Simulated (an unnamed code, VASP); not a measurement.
**Al2As3: VASP beside the unnamed code**

```
CELL_PARAMETERS angstrom
1.90637 1.10064 7.70872
-1.90637 1.10064 7.70872
0.00000 -2.20128 7.70872
ATOMIC_POSITIONS crystal
Al 0.39626 0.39626 0.39626
Al 0.60374 0.60374 0.60374
As 0.00000 0.00000 0.00000
As 0.20053 0.20053 0.20053
As 0.79947 0.79947 0.79947
```

Alike in both runs: functional PBE; k mesh 6 × 6 × 6; occupations gaussian, width 0.1 eV; no spin polarisation.

The unnamed code relaxed the structure, and its values are those at the end. VASP's run is a single point on that final structure, the one shown.

|  | VASP | unnamed code |
| --- | --- | --- |
| version | VASP 6.6.1 | unnamed code |
| potentials or method | VASP PAW PBE potentials, release 64 (Al, As) | scalar-relativistic, plane waves, PAW |
| plane-wave cutoff (eV) | 520 | 420 |
| valence electrons in the cell | 21 | 51 |

```tsv
	VASP	unnamed code	unnamed code less VASP
gap on the k mesh at the Fermi level (eV)	none	none	-
pressure (GPa)	0.1	-0.1	-0.15
rms of the force components (eV/Å)	0.008	0.012	+0.0037
```

A gap of «none» marks a metal or a gap that the smearing closes. With one functional, cell and mesh, what is left measures potentials, basis and numerics. VASP's potentials hold 21 valence electrons a cell and the unnamed code's 51, so a difference there can come from the potentials and not from the codes.

Run times:

|  | VASP | unnamed code |
| --- | --- | --- |
| wall time | not given | 38 s |
| run on | 1 core | 1 thread |
| processor | Intel Xeon Platinum 8259CL (Skylake/Cascade Lake) | Intel Xeon 6975P-C (Granite Rapids) |
| launch command | `mpirun -np 1 vasp_std > vasp.out` | `dft run input.yaml --threads 1 --pin off --max-ram 2560MiB --backend cpu --events-out ev --progress --plain --runs-dir out` |

Each time is that of a single run on a host shared with other jobs, which can slow it. The unnamed code's time covers its whole relaxation, of 7 steps. The unnamed code was a development build.
